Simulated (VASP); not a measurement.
# Te2Mo in VASP: further runs

The runs below take Te2Mo through single point, with PBEsol, PBE.

All numbers are computed with VASP 6.6.1; they aren't measurements. Logs are shortened: lines on timing, memory, paths and dates and some standing lists are left out, and cuts for length are marked.

### Step 1. The cell of the first run

It takes space group Pm (No. 6, monoclinic). The conventional cell has a = 6.346 Å, b = 3.494 Å, c = 14.866 Å, α = 90.00°, β = 92.12°, γ = 90.00°. Te (site symmetry m) has 3 Mo at 2.82 to 2.84 Å and 8 Te at 3.49 to 3.71 Å within 3.8 Å. Te (site symmetry m) has 3 Mo at 2.82 to 2.84 Å and 8 Te at 3.49 to 3.71 Å within 3.8 Å. Within 3.8 Å of Te (site symmetry m) lie 3 Mo at 2.70 to 2.71 Å and 6 Te at 3.49 to 3.71 Å. Te (site symmetry m) has 3 Mo at 2.70 to 2.71 Å and 6 Te at 3.49 to 3.71 Å within 3.8 Å. Te (site symmetry m) has 3 Mo at 2.70 to 2.71 Å and 6 Te at 3.49 to 3.71 Å within 3.8 Å. Within 3.8 Å of Te (site symmetry m) lie 3 Mo at 2.70 to 2.71 Å and 6 Te at 3.49 to 3.71 Å. Within 3.8 Å of Te (site symmetry m) lie 3 Mo at 2.82 to 2.84 Å and 8 Te at 3.49 to 3.71 Å. Within 3.8 Å of Te (site symmetry m) lie 3 Mo at 2.82 to 2.84 Å and 8 Te at 3.49 to 3.71 Å.

### Step 2. Single point, PBEsol

File INCAR:

```
SYSTEM = Te2Mo
PREC = Accurate ; ENCUT = 500
EDIFF = 1E-6 ; ISMEAR = -1
SIGMA = 0.05 ; LREAL = .FALSE.
LASPH = .TRUE. ; NELM = 120
ALGO = Normal ; ISIF = 2
LWAVE = .FALSE. ; LCHARG = .FALSE.
GGA = PS ; NBANDS = 64
GGA_COMPAT = .FALSE.
```

File KPOINTS:

```
regular mesh
0
G
  4 8 2
  0 0 0
```

File POSCAR:

```
Te2Mo
1.0
    6.3464495577      0.0000000000      0.0000000000
    0.0000000000      3.4942155400      0.0000000000
   -0.5490254083      0.0000000000     14.8561586148
Te Mo
8 4
Direct
    0.0630865700      0.5000000000      0.4013918100
    0.9362609700      0.0000000000      0.5989235800
    0.5672046900      0.0000000000      0.3620628100
    0.4325395100      0.5000000000      0.6382740100
    0.0910474500      0.0000000000      0.1379227500
    0.9094538900      0.5000000000      0.8617520200
    0.5810927600      0.5000000000      0.0985498300
    0.4193469800      0.0000000000      0.9011539900
    0.3196862200      0.0000000000      0.5068268200
    0.6797845000      0.5000000000      0.4935200200
    0.1814915000      0.5000000000      0.0065316300
    0.8190039500      0.0000000000      0.9930897200
```

Potentials or basis: VASP PAW PBE potentials, release 64 (Te, Mo_sv).

Launch:

```console
$ cat potpaw_PBE.64/Te/POTCAR potpaw_PBE.64/Mo_sv/POTCAR > POTCAR
$ mpirun -np 1 vasp_std > vasp.out
```

OUTCAR:

```text
SYSTEM = Te2Mo
   PREC = Accurate
   ENCUT = 500
   EDIFF = 1E-6
   ISMEAR = -1
   LREAL = .FALSE.
   LASPH = .TRUE.
   NELM = 120
   ISIF = 2
   GGA = PS

 ion  position               nearest neighbor table
   1  0.063  0.500  0.401-   9 2.82   9 2.82  10 2.84   2 3.54   2 3.54   3 3.63   3 3.63
   2  0.936  0.000  0.599-  10 2.82  10 2.82   9 2.84   1 3.54   1 3.54   4 3.63   4 3.63
   3  0.567  0.000  0.362-  10 2.70  10 2.70   9 2.71   1 3.63   1 3.63
   4  0.433  0.500  0.638-   9 2.70   9 2.70  10 2.71   2 3.63   2 3.63
   5  0.091  0.000  0.138-  11 2.70  11 2.70  12 2.71   7 3.63   7 3.63
   6  0.909  0.500  0.862-  12 2.70  12 2.70  11 2.71   8 3.63   8 3.63
   7  0.581  0.500  0.099-  12 2.82  12 2.82  11 2.84   8 3.53   8 3.53   5 3.63   5 3.63
   8  0.419  0.000  0.901-  11 2.82  11 2.82  12 2.84   7 3.53   7 3.53   6 3.63   6 3.63
   9  0.320  0.000  0.507-   4 2.70   4 2.70   3 2.71   1 2.82   1 2.82   2 2.84  10 2.89  10 2.89

  10  0.680  0.500  0.494-   3 2.70   3 2.70   4 2.71   2 2.82   2 2.82   1 2.84   9 2.89   9 2.89

  11  0.181  0.500  0.007-   5 2.70   5 2.70   6 2.71   8 2.82   8 2.82   7 2.84  12 2.89  12 2.89

  12  0.819  0.000  0.993-   6 2.70   6 2.70   5 2.71   7 2.82   7 2.82   8 2.84  11 2.89  11 2.89

  LATTYP: Found a simple monoclinic cell.
 ALAT       =     6.3464495577
 B/A-ratio  =     0.5505780056
 C/A-ratio  =     2.3424593439
 COS(beta)  =    -0.0369308709

  Lattice vectors:

 A1 = (   6.3464495577,   0.0000000000,   0.0000000000)
 A2 = (   0.0000000000,   3.4942155400,   0.0000000000)
 A3 = (  -0.5490254083,   0.0000000000,  14.8561586148)

Analysis of symmetry for initial positions (statically):
=====================================================================
 Subroutine PRICEL returns:
 Original cell was already a primitive cell.

 Routine SETGRP: Setting up the symmetry group for a
 simple monoclinic supercell.

 Subroutine GETGRP returns: Found  2 space group operations
 (whereof  2 operations were pure point group operations)
 out of a pool of  4 trial point group operations.

The static configuration has the point symmetry C_1h.

Analysis of symmetry for dynamics (positions and initial velocities):
=====================================================================
 Subroutine PRICEL returns:
 Original cell was already a primitive cell.

 Routine SETGRP: Setting up the symmetry group for a
 simple monoclinic supercell.

 Subroutine GETGRP returns: Found  2 space group operations
 (whereof  2 operations were pure point group operations)
 out of a pool of  4 trial point group operations.

The dynamic configuration has the point symmetry C_1h.

 Subroutine INISYM returns: Found  2 space group operations
 (whereof  2 operations are pure point group operations),
 and found     1 'primitive' translations

----------------------------------------------------------------------------------------

                                     Primitive cell

  volume of cell :     329.4481

  direct lattice vectors                    reciprocal lattice vectors
     6.346449558  0.000000000  0.000000000     0.157568415  0.000000000  0.005823111
     0.000000000  3.494215540  0.000000000     0.000000000  0.286187268  0.000000000
    -0.549025408  0.000000000 14.856158615     0.000000000  0.000000000  0.067312152

  length of vectors
     6.346449558  3.494215540 14.866300067     0.157675978  0.286187268  0.067312152

  position of ions in fractional coordinates (direct lattice)
     0.063086570  0.500000000  0.401391810
     0.936260970  0.000000000  0.598923580
     0.567204690  0.000000000  0.362062810
     0.432539510  0.500000000  0.638274010
     0.091047450  0.000000000  0.137922750
     0.909453890  0.500000000  0.861752020
     0.581092760  0.500000000  0.098549830
     0.419346980  0.000000000  0.901153990
     0.319686220  0.000000000  0.506826820
     0.679784500  0.500000000  0.493520020
     0.181491500  0.500000000  0.006531630
     0.819003950  0.000000000  0.993089720

  ion indices of the primitive-cell ions
   primitive index   ion index
                 1           1
                 2           2
                 3           3
                 4           4
                 5           5
                 6           6
                 7           7
                 8           8
                 9           9
                10          10
                11          11
                12          12

----------------------------------------------------------------------------------------

 KPOINTS: regular mesh

Automatic generation of k-mesh.
 Grid dimensions read from file:
 generate k-points for:    4    8    2

 Generating k-lattice:

  Cartesian coordinates                     Fractional coordinates (reciprocal lattice)
     0.039392104  0.000000000  0.001455778     0.250000000  0.000000000  0.000000000
     0.000000000  0.035773409  0.000000000     0.000000000  0.125000000  0.000000000
     0.000000000  0.000000000  0.033656076     0.000000000  0.000000000  0.500000000

  Length of vectors
     0.039418995  0.035773409  0.033656076

  Shift w.r.t. Gamma in fractional coordinates (k-lattice)
     0.000000000  0.000000000  0.000000000

 Subroutine IBZKPT returns following result:
 ===========================================

 Found     30 irreducible k-points:

 Following reciprocal coordinates:
            Coordinates               Weight
  0.000000  0.000000  0.000000      1.000000
  0.250000  0.000000  0.000000      2.000000
  0.500000  0.000000  0.000000      1.000000
  0.000000  0.125000  0.000000      2.000000
  0.250000  0.125000  0.000000      4.000000
  0.500000  0.125000  0.000000      2.000000
[... 16 lines left out ...]
  0.250000  0.250000  0.500000      4.000000
  0.500000  0.250000  0.500000      2.000000
 [... further k-points ...]
   k-points           NKPTS =     30   k-points in BZ     NKDIM =     30   number of bands    NBANDS=     64
   number of dos      NEDOS =    301   number of ions     NIONS =     12
   total plane-waves  NPLWV = 145152
   dimension x,y,z NGX =    48 NGY =   28 NGZ =  108
   dimension x,y,z NGXF=    96 NGYF=   56 NGZF=  216
   ions per type =               8   4
   NGX,Y,Z   is equivalent  to a cutoff of  12.57, 13.32, 12.08 a.u.
   NGXF,Y,Z  is equivalent  to a cutoff of  25.15, 26.64, 24.15 a.u.
 SYSTEM =  Te2Mo
   PREC   = accura    normal or accurate (medium, high low for compatibility)
   ISTART =      0    job   : 0-new  1-cont  2-samecut
   ICHARG =      2    charge: 1-file 2-atom 10-const
   ISPIN  =      1    spin polarized calculation?
   LNONCOLLINEAR =      F non collinear calculations
   LSORBIT =      F    spin-orbit coupling
   LASPH  =      T    aspherical Exc in radial PAW
   ENCUT  =  500.0 eV  36.75 Ry    6.06 a.u.  11.57  6.37 27.10*2*pi/ulx,y,z
   NELM   =    120;   NELMIN=  2; NELMDL= -5     # of ELM steps
   EDIFF  = 0.1E-05   stopping-criterion for ELM
   LREAL  =      F    real-space projection
   EDIFFG = 0.1E-04   stopping-criterion for IOM
   NSW    =      0    number of steps for IOM
   IBRION =     -1    ionic relax: 0-MD 1-quasi-New 2-CG
   NFREE  =      0    steps in history (QN), initial steepest desc. (CG)
   ISIF   =      2    stress and relaxation
   ISYM   =      2    0-nonsym 1-usesym 2-fastsym
   POTIM  = 0.5000    time-step for ionic-motion
   TEBEG  =    0.0;   TEEND  =   0.0 temperature during run
   PSTRESS=    0.0 pullay stress
   NELECT =     104.0000    total number of electrons
   NUPDOWN=      -1.0000    fix difference up-down
   EMIN   =  10.00;   EMAX   =-10.00  energy-range for DOS
   EFERMI =   0.00;   METHOD = LEGACY
   ISMEAR =    -1;   SIGMA  =   0.05  broadening in eV -4-tet -1-fermi 0-gaus
   EFERMI_NEDOS =   21; number of points for ismear=-14 and -15
   IALGO  =     38    algorithm
   IMIX   =      4    mixing-type and parameters
     AMIX     =   0.40;   BMIX     =  1.00
     AMIX_MAG =   1.60;   BMIX_MAG =  1.00
  volume/ion in A,a.u.               =      27.45       185.27
  Fermi-wavevector in a.u.,A,eV,Ry     =   1.114697  2.106472 16.905918  1.242550
  Thomas-Fermi vector in A             =   2.251295
   LORBIT       =      0    0 simple, 1 ext, 2 COOP (PROOUT), +10 PAW based schemes
   GGA     = PS    functional components
   LHFCALC =     F    Hartree Fock is set to
   AEXX    =    0.0000 exact exchange contribution
   IVDW    =     0    specifies the selected vdW correction
   LEPSILON=     F    determine dielectric tensor
   LRPA    =     F    only Hartree local field effects (RPA)
 non-spin polarized calculation
  energy-cutoff  :      500.00
  volume of cell :      329.45
 maximum number of plane-waves:      8404
 NGX is ok and might be reduce to    48

 number of electron     104.0000009 magnetization

 Free energy of the ion-electron system (eV)
  ---------------------------------------------------
  ext. energy  EPLUGINS =         0.00000000
  ---------------------------------------------------
  free energy    TOTEN  =       -78.40179913 eV

  energy without entropy =      -78.37498344  energy(sigma->0) =      -78.38839128

 E-fermi :   6.9931     XC(G=0): -10.0047

 val. band max:        6.9893193335   @ k =   0.0000   0.1250   0.5000
 cond. band min:       7.0040452952   @ k =   0.0000   0.2500   0.0000
 fundamental gap:      0.0147259616
 Fermi energy:         6.9931196648

 k-point     1 :       0.0000    0.0000    0.0000
  band No.  band energies     occupation
      1     -53.9551      2.00000
      2     -53.9467      2.00000
      3     -53.8956      2.00000
      4     -53.8873      2.00000
      5     -28.2268      2.00000
      6     -28.2185      2.00000
[... 56 lines left out ...]
     63      10.0691      0.00000
     64      10.1937      0.00000

 k-point     2 :       0.2500    0.0000    0.0000
  band No.  band energies     occupation
      1     -53.9550      2.00000
      2     -53.9466      2.00000
      3     -53.8957      2.00000
      4     -53.8874      2.00000
      5     -28.2232      2.00000
      6     -28.2149      2.00000
[... 56 lines left out ...]
     63      10.1212      0.00000
     64      10.1560      0.00000

 k-point     3 :       0.5000    0.0000    0.0000
  band No.  band energies     occupation
      1     -53.9549      2.00000
      2     -53.9465      2.00000
      3     -53.8958      2.00000
      4     -53.8875      2.00000
      5     -28.2194      2.00000
      6     -28.2111      2.00000
[... 1396 lines left out ...]
     63       9.4311      0.00000
     64       9.4480      0.00000

 k-point    24 :       0.5000    0.2500    0.5000
  band No.  band energies     occupation
      1     -53.9435      2.00000
      2     -53.9351      2.00000
      3     -53.9018      2.00000
      4     -53.8934      2.00000
      5     -28.2409      2.00000
      6     -28.2399      2.00000
[... 56 lines left out ...]
     63       9.4102      0.00000
     64       9.4370      0.00000

 [... further k-points ...]
[... 5 lines left out ...]
  --------------------------------------------------------------------------------------
  -------------------------------------------------------------------------------------
  Total       -5.4549449     -6.9874077     -4.3182449      0.0000000      0.0000000     -0.0021138
  in kB      -26.5285734    -33.9812706    -21.0005563      0.0000000      0.0000000     -0.0102799
  external PRESSURE =     -27.1701334 kB  Pullay stress =       0.0000000 kB

 VOLUME and BASIS-vectors are now :
 -----------------------------------------------------------------------------
  energy-cutoff  :      500.00
  volume of cell :      329.45
      direct lattice vectors                 reciprocal lattice vectors
     6.346449558  0.000000000  0.000000000     0.157568415  0.000000000  0.005823111
     0.000000000  3.494215540  0.000000000     0.000000000  0.286187268  0.000000000
    -0.549025408  0.000000000 14.856158615     0.000000000  0.000000000  0.067312152

 POSITION                                       TOTAL-FORCE (eV/Angst)
 -----------------------------------------------------------------------------------
      0.18000      1.74711      5.96314        -0.026064      0.000000      0.229132
      5.61311      0.00000      8.89770         0.034712      0.000000     -0.227810
      3.40095      0.00000      5.37886        -0.005628      0.000000      0.143901
      2.39466      1.74711      9.48230        -0.004559      0.000000     -0.141883
      0.50210      0.00000      2.04900        -0.001500      0.000000     -0.137025
      5.29868      1.74711     12.80232         0.000811      0.000000      0.126738
      3.63377      1.74711      1.46407        -0.038593      0.000000     -0.222921
      2.16661      0.00000     13.38769         0.041003      0.000000      0.217840
      1.75061      0.00000      7.52950         0.000974      0.000000     -0.063834
      4.04326      1.74711      7.33181         0.000579      0.000000      0.060618
      1.14824      1.74711      0.09703        -0.004900      0.000000     -0.045980
      4.65254      0.00000     14.75350         0.003167      0.000000      0.061225
 -----------------------------------------------------------------------------------
    total drift:                               -0.000069     -0.000000      0.000091

  FREE ENERGIE OF THE ION-ELECTRON SYSTEM (eV)
  ---------------------------------------------------
  free  energy   TOTEN  =       -78.4017991259 eV

  energy  without entropy=      -78.3749834432  energy(sigma->0) =      -78.38839128
```

Wall time 7.4 min (1 thread of Intel Xeon 6975P-C (Granite Rapids), shared host); peak memory 0.66 GiB.

Results:

* Free energy: -78.4018 eV
* Pressure: -2.7 GPa
* Largest force: 0.231 eV/Å
* Band gap on the k mesh: zero (bands 52 and 53 overlap by 0.15 eV)

Forces on the atoms (eV/Å):
```
Te  -0.026  0.000  0.229
Te   0.035  0.000 -0.228
Te  -0.006  0.000  0.144
Te  -0.005  0.000 -0.142
Te  -0.002  0.000 -0.137
Te   0.001  0.000  0.127
Te  -0.039  0.000 -0.223
Te   0.041  0.000  0.218
Mo   0.001  0.000 -0.064
Mo   0.001  0.000  0.061
Mo  -0.005  0.000 -0.046
Mo   0.003  0.000  0.061
```

Caveat: the PAW data sets were made with another functional, which shifts forces and pressure a little; spin-orbit coupling is left out, which moves the levels of the heavy elements; this functional lacks dispersion, which binds layers or chains, so the pressure and a relaxed spacing across them are unreliable.

### Step 3. Single point, PBE

This run uses another cell than the first one, of 19.48 Å³/atom.

File INCAR:

```
SYSTEM = Te2Mo
PREC     = Accurate       ! precision mode
ENCUT    = 520            ! plane-wave cutoff, eV
EDIFF    = 1E-6           ! SCF threshold, eV
ISMEAR   = -1             ! smearing method
SIGMA    = 0.05           ! smearing width, eV
LREAL    = .FALSE.        ! projectors in reciprocal space
LASPH    = .TRUE.         ! aspherical terms in the spheres
NELM     = 80             ! most SCF steps
ALGO     = Normal         ! electronic algorithm
ISIF     = 2              ! what is computed and relaxed
LWAVE    = .FALSE.        ! write WAVECAR
LCHARG   = .FALSE.        ! write CHGCAR
GGA      = PE             ! functional
NBANDS   = 64             ! bands
```

File KPOINTS:

```
Automatic mesh
0
G
  3 6 2
  0 0 0
```

File POSCAR:

```
Te2Mo
1.0
    5.9973157974      0.0000000000     -0.2395312359
    0.0000000000      3.2478488602      0.0000000000
   -1.0795315909      0.0000000000     12.0451042577
Te Mo
8 4
Direct
    0.0333835680      0.5000000000      0.3811349328
    0.9666162796      0.0000000000      0.6188649498
    0.5432521280      0.0000000000      0.3314539224
    0.4567476959      0.5000000000      0.6685458891
    0.1051285127      0.0000000000      0.1695778332
    0.8948713652      0.5000000000      0.8304220385
    0.6050542763      0.5000000000      0.1188098765
    0.3949454923      0.0000000000      0.8811898949
    0.3155691203      0.0000000000      0.5046249323
    0.6844306974      0.5000000000      0.4953749118
    0.1890464512      0.5000000000      0.0103321945
    0.8109534033      0.0000000000      0.9896676141
```

Potentials or basis: VASP PAW PBE potentials, release 64 (Te, Mo_sv).

Launch:

```console
$ cat potpaw_PBE.64/Te/POTCAR potpaw_PBE.64/Mo_sv/POTCAR > POTCAR
$ mpirun -np 1 vasp_std > vasp.out
```

Run time: 3.8 min. Hardware: 1 thread of AMD EPYC 9R45 (Zen 5), shared host; peak memory 0.38 GiB.

It converged, with:

```yaml
Free_energy: -66.6610 eV
Pressure: 30.0 GPa
Largest_force: 0.018 eV/Å
Band_gap_on_the_k_mesh: zero (bands 52 and 53 overlap by 0.79 eV)
```

Forces in eV/Å, atoms in the order of the input:
```
Te  -0.001  0.000 -0.009
Te   0.001  0.000  0.009
Te   0.002  0.000 -0.007
Te  -0.002  0.000  0.007
Te  -0.005  0.000  0.009
Te   0.005  0.000 -0.009
Te  -0.002  0.000  0.008
Te   0.002  0.000 -0.008
Mo  -0.018  0.000  0.002
Mo   0.018  0.000 -0.002
Mo   0.018  0.000 -0.003
Mo  -0.018  0.000  0.003
```

Levels at points of the mesh, in eV from the Fermi level:
```tsv
k point	band 49	band 50	band 51	band 52	band 53	band 54	band 55	band 56
(0.00, 0.00, 0.00)	-0.32	-0.02	0.40	0.74	0.85	0.90	1.05	1.35
(0.00, 0.50, 0.00)	-1.62	-1.62	-1.45	-1.45	0.69	0.69	1.32	1.32
(0.00, 0.00, 0.50)	-0.11	-0.07	0.01	0.56	0.71	0.96	1.15	1.39
(0.00, 0.50, 0.50)	-1.99	-1.99	-1.17	-1.17	0.41	0.41	1.39	1.39
```

Caveat: the cell stands under pressure; spin-orbit coupling is left out, which moves the levels of the heavy elements.

### Step 4. Single point, PBE

This run uses another cell than the first one, of 19.48 Å³/atom.

INCAR: that of step 3 with these lines changed.

```diff
@@ -9,3 +9,3 @@
 NELM     = 80             ! most SCF steps
-ALGO     = Normal         ! electronic algorithm
+ALGO     = Fast           ! electronic algorithm
 ISIF     = 2              ! what is computed and relaxed
```

KPOINTS is that of step 3.

POSCAR is that of step 3.

Launch:

```console
$ cat potpaw_PBE.64/Te/POTCAR potpaw_PBE.64/Mo_sv/POTCAR > POTCAR
$ mpirun -np 1 vasp_std > vasp.out
```

Wall time 5.9 min (1 thread of Oxide Virtual Turin-like, shared host); peak memory 0.37 GiB.

Results (log left out):

- Free energy: -66.6610 eV
- Pressure: 30.0 GPa
- Largest force: 0.019 eV/Å
- Band gap on the k mesh: zero (bands 52 and 53 overlap by 0.79 eV)

Forces in eV/Å, atoms in the order of the input:
```
Te  -0.001  0.000 -0.009
Te   0.001  0.000  0.009
Te   0.001  0.000 -0.007
Te  -0.001  0.000  0.007
Te  -0.005  0.000  0.009
Te   0.005  0.000 -0.009
Te  -0.002  0.000  0.009
Te   0.002  0.000 -0.009
Mo  -0.018  0.000  0.002
Mo   0.018  0.000 -0.002
Mo   0.018  0.000 -0.002
Mo  -0.018  0.000  0.002
```

Levels at points of the mesh, in eV from the Fermi level:
```tsv
k point	band 50	band 51	band 52	band 53	band 54	band 55
(0.00, 0.00, 0.00)	-0.02	0.40	0.74	0.85	0.90	1.05
(0.00, 0.50, 0.00)	-1.62	-1.45	-1.45	0.69	0.69	1.32
(0.00, 0.00, 0.50)	-0.07	0.01	0.56	0.71	0.96	1.15
(0.00, 0.50, 0.50)	-1.99	-1.17	-1.17	0.41	0.41	1.39
```

Caveat: the cell stands under pressure; spin-orbit coupling is left out, which moves the levels of the heavy elements.
